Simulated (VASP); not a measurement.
# Nd2AlAs3 (P6/mmm) in VASP: a series of runs, part 2 of 2

VASP 6.6.1. The steps go on from the part before.

### 4 Single point, PBE

This run uses another cell than the first one, of 25.17 Å³/atom, 1.141 times its volume.

The input, INCAR:

```
ALGO = Normal
EDIFF = 1E-6
ENCUT = 520
GGA = PE
ISIF = 2
ISMEAR = 0
LASPH = True
LCHARG = False
LREAL = False
LWAVE = False
NBANDS = 32
NELM = 100
PREC = Accurate
SIGMA = 0.1
```

The input, KPOINTS:

```
k-points
0
Gamma
  6 6 8
```

The input, POSCAR:

```
Nd2AlAs3
1.0
    5.8921581640      0.0000000000      0.0000000000
   -2.9460790820      5.1027586531      0.0000000000
    0.0000000000      0.0000000000      5.0228468111
Nd Al As
2 1 3
Direct
    0.3333333333      0.6666666667      0.0000000000
    0.6666666667      0.3333333333      0.0000000000
    0.0000000000      0.0000000000      0.0000000000
    0.5000000000      0.0000000000      0.5000000000
    0.5000000000      0.5000000000      0.5000000000
    0.0000000000      0.5000000000      0.5000000000
```

Potentials or basis: VASP PAW PBE potentials, release 64 (Nd, Al, As).

Run with:

```
> cat potpaw_PBE.64/Nd/POTCAR potpaw_PBE.64/Al/POTCAR potpaw_PBE.64/As/POTCAR > POTCAR
> mpirun -np 1 vasp_std > vasp.out
```

OUTCAR:

```text
EDIFF = 1E-6
   ENCUT = 520
   GGA = PE
   ISIF = 2
   ISMEAR = 0
   LASPH = True
   LREAL = False
   NELM = 100
   PREC = Accurate

 ion  position               nearest neighbor table
   1  0.333  0.667  0.000-   4 3.03   4 3.03   6 3.03   6 3.03   5 3.03   5 3.03   2 3.40   3 3.40
                             2 3.40   3 3.40   3 3.40   2 3.40
   2  0.667  0.333  0.000-   4 3.03   4 3.03   6 3.03   6 3.03   5 3.03   5 3.03   1 3.40   3 3.40
                             1 3.40   3 3.40   3 3.40   1 3.40
   3  0.000  0.000  0.000-   1 3.40   2 3.40   1 3.40   2 3.40   2 3.40   1 3.40
   4  0.500  0.000  0.500-   1 3.03   2 3.03   1 3.03   2 3.03
   5  0.500  0.500  0.500-   1 3.03   2 3.03   1 3.03   2 3.03
   6  0.000  0.500  0.500-   1 3.03   2 3.03   1 3.03   2 3.03

  LATTYP: Found a hexagonal cell.
 ALAT       =     5.8921581640
 C/A-ratio  =     0.8524629976

  Lattice vectors:

 A1 = (   5.8921581640,   0.0000000000,   0.0000000000)
 A2 = (  -2.9460790820,   5.1027586531,   0.0000000000)
 A3 = (   0.0000000000,   0.0000000000,   5.0228468111)

Analysis of symmetry for initial positions (statically):
=====================================================================
 Subroutine PRICEL returns:
 Original cell was already a primitive cell.

 Routine SETGRP: Setting up the symmetry group for a
 hexagonal supercell.

 Subroutine GETGRP returns: Found 24 space group operations
 (whereof 24 operations were pure point group operations)
 out of a pool of 24 trial point group operations.

The static configuration has the point symmetry D_6h.

Analysis of symmetry for dynamics (positions and initial velocities):
=====================================================================
 Subroutine PRICEL returns:
 Original cell was already a primitive cell.

 Routine SETGRP: Setting up the symmetry group for a
 hexagonal supercell.

[... 126 lines left out ...]
   EFERMI =   0.00;   METHOD = LEGACY
   ISMEAR =     0;   SIGMA  =   0.10  broadening in eV -4-tet -1-fermi 0-gaus
   EFERMI_NEDOS =   21; number of points for ismear=-14 and -15
   IALGO  =     38    algorithm
   IMIX   =      4    mixing-type and parameters
     AMIX     =   0.40;   BMIX     =  1.00
     AMIX_MAG =   1.60;   BMIX_MAG =  1.00
  volume/ion in A,a.u.               =      25.17       169.85
  Fermi-wavevector in a.u.,A,eV,Ry     =   1.101500  2.081532 16.507966  1.213301
  Thomas-Fermi vector in A             =   2.237928
   LORBIT       =      0    0 simple, 1 ext, 2 COOP (PROOUT), +10 PAW based schemes
   GGA     = PE    functional components
   LHFCALC =     F    Hartree Fock is set to
   AEXX    =    0.0000 exact exchange contribution
   IVDW    =     0    specifies the selected vdW correction
   LEPSILON=     F    determine dielectric tensor
   LRPA    =     F    only Hartree local field effects (RPA)
 non-spin polarized calculation
 Gauss-broadening in eV      SIGMA  =   0.10
  energy-cutoff  :      520.00
  volume of cell :      151.02
 maximum number of plane-waves:      4086
 NGX is ok and might be reduce to    48
   NGX = 21   NGY = 21   NGZ = 19

 number of electron      45.9999994 magnetization

 Free energy of the ion-electron system (eV)
  ---------------------------------------------------
  ext. energy  EPLUGINS =         0.00000000
  ---------------------------------------------------
  free energy    TOTEN  =       -30.53760197 eV

  energy without entropy =      -30.32861901  energy(sigma->0) =      -30.43311049

 E-fermi :   4.7973     XC(G=0):  -9.9089

 val. band max:        4.7970103202   @ k =   0.3333   0.3333   0.3750
 cond. band min:       4.8005789262   @ k =   0.3333   0.0000   0.5000
 fundamental gap:      0.0035686060
 Fermi energy:         4.7973074010

 k-point     1 :       0.0000    0.0000    0.0000
  band No.  band energies     occupation
      1     -32.0841      2.00000
      2     -31.9277      2.00000
      3     -13.7213      2.00000
      4     -13.7213      2.00000
      5     -13.5464      2.00000
      6     -13.2549      2.00000
[... 829 lines left out ...]
     31       5.0936      0.00003
     32       5.1303      0.00000

 [... further k-points ...]
[... 5 lines left out ...]
  --------------------------------------------------------------------------------------
  -------------------------------------------------------------------------------------
  Total       -2.9084069     -2.9084069     -5.7756713      0.0000000     -0.0000000     -0.0000000
  in kB      -30.8557705    -30.8557705    -61.2750529      0.0000000     -0.0000000     -0.0000000
  external PRESSURE =     -40.9955313 kB  Pullay stress =       0.0000000 kB

 VOLUME and BASIS-vectors are now :
 -----------------------------------------------------------------------------
  energy-cutoff  :      520.00
  volume of cell :      151.02
      direct lattice vectors                 reciprocal lattice vectors
     5.892158164  0.000000000  0.000000000     0.169717101  0.097986214  0.000000000
    -2.946079082  5.102758653  0.000000000     0.000000000  0.195972427  0.000000000
     0.000000000  0.000000000  5.022846811     0.000000000  0.000000000  0.199090284

 POSITION                                       TOTAL-FORCE (eV/Angst)
 -----------------------------------------------------------------------------------
     -0.00000      3.40184      0.00000        -0.000000      0.000000      0.000000
      2.94608      1.70092      0.00000         0.000000     -0.000000     -0.000000
      0.00000      0.00000      0.00000        -0.000000      0.000000      0.000000
      2.94608      0.00000      2.51142        -0.000000      0.000000      0.000000
      1.47304      2.55138      2.51142        -0.000000      0.000000      0.000000
     -1.47304      2.55138      2.51142        -0.000000      0.000000      0.000000
 -----------------------------------------------------------------------------------
    total drift:                               -0.000000      0.000000      0.000000

  FREE ENERGIE OF THE ION-ELECTRON SYSTEM (eV)
  ---------------------------------------------------
  free  energy   TOTEN  =       -30.5376019674 eV

  energy  without entropy=      -30.3286190084  energy(sigma->0) =      -30.43311049
```

OSZICAR:

```text
N       E                     dE             d eps       ncg     rms          rms(c)
DAV:   1     0.508694753384E+03    0.50869E+03   -0.15924E+04  2432   0.291E+03
DAV:   2     0.772418617925E+02   -0.43145E+03   -0.40910E+03  3088   0.436E+02
DAV:   3    -0.215814982465E+02   -0.98823E+02   -0.94348E+02  4240   0.276E+02
[... 26 lines left out ...]
DAV:  30    -0.305375950207E+02   -0.94990E-05   -0.27303E-05  3760   0.467E-02    0.973E-02
DAV:  31    -0.305375993039E+02   -0.42832E-05   -0.11025E-05  2576   0.284E-02    0.618E-02
DAV:  32    -0.305376006347E+02   -0.13308E-05   -0.67131E-06  2904   0.312E-02    0.403E-02
DAV:  33    -0.305376016759E+02   -0.10412E-05   -0.18633E-06  2112   0.153E-02    0.282E-02
DAV:  34    -0.305376019674E+02   -0.29150E-06   -0.16573E-06  2000   0.189E-02
   1 F= -.30537602E+02 E0= -.30433110E+02  d E =-.208983E+00
```

Wall time 15 min (1 thread of AMD EPYC 7R43 (Zen 3), shared host); peak memory 0.36 GiB.

Results:

```yaml
Free_energy: -30.5376 eV
Pressure: -4.1 GPa
Band_gap_on_the_k_mesh: zero (band 23 reaches 4.87 eV, above the bottom of band 24 at 4.73 eV)
```

Levels at points of the mesh, in eV from the Fermi level:
```tsv
k point	band 20	band 21	band 22	band 23	band 24	band 25	band 26	band 27
(0.00, 0.00, 0.00)	-0.26	-0.09	-0.05	0.04	0.04	0.08	0.08	0.16
(0.50, 0.00, 0.00)	-0.84	-0.66	-0.06	-0.04	0.00	0.09	0.12	0.16
(0.00, 0.00, 0.50)	-0.66	-0.16	-0.07	0.06	0.12	0.12	0.12	0.12
(0.50, 0.00, 0.50)	-1.02	-0.48	-0.17	-0.03	-0.03	0.08	0.11	0.16
```

Caveat: spin-orbit coupling is left out, which moves the levels of the heavy elements; without U or exact exchange the f levels are misplaced, which can close gaps and shift moments and volumes. Spin polarisation is off, so any magnetic state and its effect on volume and gap are missing.

### 5 The runs side by side

```csv
cell,k mesh,gap on the mesh (eV),pressure (GPa)
"a = 6.560, b = 6.560, c = 3.550 Å, angles 90.0, 90.0, 120.0°, 6 atoms",3 × 3 × 6,none,22.1
"a = 6.646, b = 6.646, c = 4.435 Å, angles 90.0, 90.0, 120.0°, 6 atoms",3 × 3 × 6,none,-3.8
"a = 5.892, b = 5.892, c = 5.023 Å, angles 90.0, 90.0, 120.0°, 6 atoms",6 × 6 × 8,none,-4.1
```

Alike in all rows: task single point; level PBE; potentials or basis VASP PAW PBE potentials, release 64 (Nd, Al, As); no spin polarisation; cutoff (eV) 520; smearing gaussian 0.1 eV.

Caveats: some runs use coarse meshes; spin-orbit coupling is left out, which moves the levels of the heavy elements; without U or exact exchange the f levels are misplaced, which can close gaps and shift moments and volumes.

Total energies depend on the potentials used, so only differences within one code and one set of settings carry meaning.
